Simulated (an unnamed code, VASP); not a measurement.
Two plane-wave programs on CdS

File INCAR:

```
  PREC = Accurate
  ENCUT = 500
  EDIFF = 1E-6
  ISMEAR = 0
  SIGMA = 0.1
  LREAL = False
  LASPH = True
  NELM = 120
  ALGO = Normal
  ISIF = 2
  LWAVE = False
  LCHARG = True
  GGA = PS
  LELF = True
  LVHAR = True
  NBANDS = 26
  GGA_COMPAT = False
```

The input KPOINTS:

```
Automatic mesh
0
Gamma
  6 4 6
```

File POSCAR:

```
CdS
1.0
    3.8984360000      0.0000000000      0.0000000000
    0.0000000000      5.5114920000      0.0000000000
    0.0000000000      0.0000000000      3.8981040000
Cd S
2 2
Direct
    0.5000000000      0.5000000000      0.2430260000
    0.0000000000      0.0000000000      0.7569740000
    0.5000000000      0.0000000000      0.2551630000
    0.0000000000      0.5000000000      0.7448370000
```

Input for the unnamed code:

```yaml
crystal:
  lattice:
    - [3.898436, 0.0, 0.0]
    - [0.0, 5.511492, 0.0]
    - [0.0, 0.0, 3.898104]
  atoms:
    - { symbol: Cd, position: [0.5, 0.5, 0.243026] }
    - { symbol: Cd, position: [0.0, 0.0, 0.756974] }
    - { symbol: S, position: [0.5, 0.0, 0.255163] }
    - { symbol: S, position: [0.0, 0.5, 0.744837] }
basis:
  ecutwfc: 420
kpoints:
  mp_grid: { grid: [6, 4, 6] }
hamiltonian:
  xc: pbesol
scf:
  occupations: { method: gaussian, width: 0.1 }
output:
  forces: true
  stress: true
  eigenvalues: true
```

Alike in both runs: task single point; functional PBEsol; k mesh 6 × 4 × 6; occupations gaussian, width 0.1 eV; no spin polarisation.

```csv
,VASP,unnamed code
version,VASP 6.6.1,unnamed code
potentials or method,"VASP PAW PBE potentials, release 64 (Cd, S)","scalar-relativistic, plane waves, PAW"
plane-wave cutoff (eV),500,420
valence electrons in the cell,36,52
```

The unnamed code gave:

| Quantity | Value |
| --- | --- |
| gap on the k mesh at the Fermi level (eV) | 0.14 |
| least direct gap on the mesh (eV) | 0.86 |
| pressure (GPa) | -4.6 |
| traceless stress, the component that is largest in VASP (GPa) | -0.05 |
| rms of the force components (eV/Å) | 0.015 |

Question: Which values does VASP return?

Answer: gap on the k mesh at the Fermi level (eV): 0.14; least direct gap on the mesh (eV): 0.84; pressure (GPa): -4.2; traceless stress, the component that is largest in VASP (GPa): -0.05; rms of the force components (eV/Å): 0.014.

VASP's potentials were made for PBE, not for PBEsol. Atom by atom the forces differ by 0.001 eV/Å (rms over components). The functional is the same, so the differences come from potentials, cutoffs and numerics. VASP's potentials hold 36 valence electrons a cell and the unnamed code's 52, so a difference there can come from the potentials and not from the codes.

How long it took:

|  | unnamed code | VASP |
| --- | --- | --- |
| wall time | 2 s | not given |
| run on | 2 threads | 1 core |
| processor | Intel Xeon 6975P-C (Granite Rapids) | Intel Xeon 8259CL |
| launch command | `dft run input.yaml --threads 2 --pin off --max-ram 5120MiB --backend cpu --events-out ev --progress --plain --runs-dir out` | `mpirun -np 1 vasp_std > vasp.out` |

Each time is that of a single run on a shared host, so it is rough. A time includes anything else that the run computed. The unnamed code was a development build. These times show the scale of the cost.
